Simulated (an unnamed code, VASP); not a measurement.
Given: the input of a run of the unnamed code on NiMoIrPdW.

The input input.yaml:

```yaml
crystal:
  lattice:
    - [2.7044217372, 0.0, 0.0]
    - [-1.3522108686, 2.3420924273, 0.0]
    - [0.0, 0.0, 11.1090060617]
  atoms:
    - { symbol: Ni, position: [0.0, 0.0, 0.70917], spin: 1.0 }
    - { symbol: Mo, position: [0.66667, 0.33333, 0.29425], spin: 1.0 }
    - { symbol: Pd, position: [0.66667, 0.33333, 0.89901] }
    - { symbol: Ir, position: [0.0, 0.0, 0.10604], spin: 0.6 }
    - { symbol: W, position: [0.66667, 0.33333, 0.52921] }
kpoints:
  mp_grid: { grid: [8, 8, 2] }
scf:
  occupations: { method: fermi_dirac, width: 0.05 }
hamiltonian:
  xc: pbe
  pseudopotentials: { kind: all_electron, lapw: { basis_error: 0.003 } }
magnetization:
  spin_polarized: true
output:
  forces: true
  stress: true
  eigenvalues: true
```

Potentials or basis: all-electron LAPW, scalar-relativistic.

The run is started by

```sh
$ dft run input.yaml --threads 8 --pin off --max-ram 24576MiB --backend cpu --events-out ev --progress --plain --runs-dir out
```

Question: Translate it to VASP 6.6.1. Potentials there: VASP PAW PBE potentials, release 64 (Ni, Mo_sv, Pd, Ir, W_sv).

Answer: As run (the cutoff follows the program's own potentials):

The input INCAR:

```
  ALGO = Normal
  EDIFF = 1E-7
  ENCUT = 520
  GGA = PE
  ISIF = 2
  ISMEAR = -1
  ISPIN = 2
  LASPH = T
  LCHARG = F
  LMAXMIX = 4
  LORBIT = 11
  LREAL = F
  LWAVE = F
  MAGMOM = 1 1 0 0.6 0
  NBANDS = 40
  NELM = 150
  PREC = Accurate
  SIGMA = 0.05
```

File KPOINTS:

```
k-points
0
Gamma
  8 8 2
```

The input POSCAR:

```
NiMoIrPdW
1.0
    2.7044217372      0.0000000000      0.0000000000
   -1.3522108686      2.3420924273      0.0000000000
    0.0000000000      0.0000000000     11.1090060617
Ni Mo Pd Ir W
1 1 1 1 1
Direct
    0.0000000000      0.0000000000      0.7091700000
    0.6666700000      0.3333300000      0.2942500000
    0.6666700000      0.3333300000      0.8990100000
    0.0000000000      0.0000000000      0.1060400000
    0.6666700000      0.3333300000      0.5292100000
```

Potentials or basis: VASP PAW PBE potentials, release 64 (Ni, Mo_sv, Pd, Ir, W_sv).

Launch:

```sh
$ cat potpaw_PBE.64/Ni/POTCAR potpaw_PBE.64/Mo_sv/POTCAR potpaw_PBE.64/Pd/POTCAR potpaw_PBE.64/Ir/POTCAR potpaw_PBE.64/W_sv/POTCAR > POTCAR
$ mpirun -np 1 vasp_std > vasp.out
```

Both were run:

|  | VASP | unnamed code | unnamed code less VASP |
| --- | --- | --- | --- |
| gap on the k mesh at the Fermi level (eV) | none | none | - |
| pressure (GPa) | 17.4 | 16.9 | -0.52 |
| traceless stress, the component that is largest in VASP (GPa) | 0.24 | 0.24 | +0.006 |
| rms of the force components (eV/Å) | 0.320 | 0.307 | -0.0134 |
| net moment per atom (μB) | 0.00 | 0.00 | 0.000 |

Atom by atom the forces differ by 0.015 eV/Å (rms over components). A gap of «none» marks a metal or a gap that the smearing closes. The unnamed code ran all-electron here, and VASP with PAW potentials.

Neither program's run includes spin-orbit coupling. Noted on the unnamed code's run: the k mesh is thin for a metal, which can move the energy by tens of meV per atom.

How long it took:

|  | unnamed code | VASP |
| --- | --- | --- |
| wall time | 30 s | not given |
| run on | 8 threads | 1 core |
| processor | Intel Xeon Platinum 8488C (Sapphire Rapids) | Intel Xeon Platinum 8488C (Sapphire Rapids) |
| launch command | `dft run input.yaml --threads 8 --pin off --max-ram 24576MiB --backend cpu --events-out ev --progress --plain --runs-dir out` | `mpirun -np 1 vasp_std > vasp.out` |

Each time is that of a single run on a host shared with other jobs, which can slow it. A time includes anything else that the run computed. The unnamed code was a development build.
